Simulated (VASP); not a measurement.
**HC4: single point with r2SCAN**

System: HC4, a slab with vacuum.

```xyz
20
Lattice="5.0350 0.0000 0.0000 0.0000 2.5175 0.0000 0.0000 0.0000 19.7329" Properties=species:S:1:pos:R:3 pbc="T T T"
C     2.5175    1.2588    4.6524
C     0.0000    1.2588    4.6524
C     2.5175    0.0000    5.5425
C     0.0000    0.0000    5.5425
C     3.7763    0.0000    6.4325
C     1.2588    0.0000    6.4325
C     3.7763    1.2588    7.3226
C     1.2588    1.2588    7.3226
C    -0.0001    1.2588    8.3944
C     2.5175    1.2588    8.2693
C    -0.0001    0.0000    9.4191
C     2.5174    0.0000    9.1894
C     1.3615    0.0000   10.3225
C     3.6733    0.0000   10.3226
C     1.8179    1.2588   11.1364
C     3.2168    1.2588   11.1364
H     3.2371    1.2588    3.9121
H     1.7979    1.2588    3.9121
H     0.7168    1.2588    3.9084
H    -0.7168    1.2588    3.9084
```

```json
{"Program": "VASP 6.6.1", "Task": "single point", "Functional": "r2SCAN", "Potentials or basis": "VASP PAW PBE potentials, release 64 (C, H)", "Cutoff": "520 eV", "k mesh": "5 × 10 × 1", "Occupations": "gaussian, width 0.05 eV", "Spin": "no spin polarisation"}
```

```yaml
Largest_force: 3.741 eV/Å
Band_gap_on_the_k_mesh: 1.02 eV (least direct gap 1.55 eV)
```

Forces in eV/Å, atoms in the order of the input:
```
C    0.000  0.000  1.909
C    0.000  0.000  1.832
C    0.000  0.000 -1.599
C    0.000  0.000 -1.705
C    0.466  0.000  0.731
C   -0.466  0.000  0.731
C    0.191  0.000  2.922
C   -0.193  0.000  2.922
C    0.002  0.000 -0.010
C   -0.001  0.000  0.003
C   -0.001  0.000  0.009
C    0.000  0.000 -0.013
C   -0.038  0.000 -0.012
C    0.040  0.000 -0.015
C   -0.084  0.000 -3.740
C    0.084  0.000 -3.739
H    0.056  0.000 -0.058
H   -0.056  0.000 -0.058
H    0.061  0.000 -0.056
H   -0.061  0.000 -0.056
```

Levels at points of the mesh, in eV from the valence-band top:
| k point | band 32 | band 33 | band 34 | band 35 | band 36 | band 37 |
| --- | --- | --- | --- | --- | --- | --- |
| (0.00, 0.00, 0.00) | -1.09 | -1.02 | 0.00 | 1.55 | 1.72 | 3.24 |
| (0.00, 0.50, 0.00) | -1.94 | -1.52 | -1.00 | 1.05 | 4.38 | 4.54 |

It took 11 min on 1 thread of AMD EPYC 9R45 96-Core Processor (Zen 5), on a shared host, peak memory 0.39 GiB.

Caveat: the PAW data sets were made with another functional, which shifts forces and pressure a little.
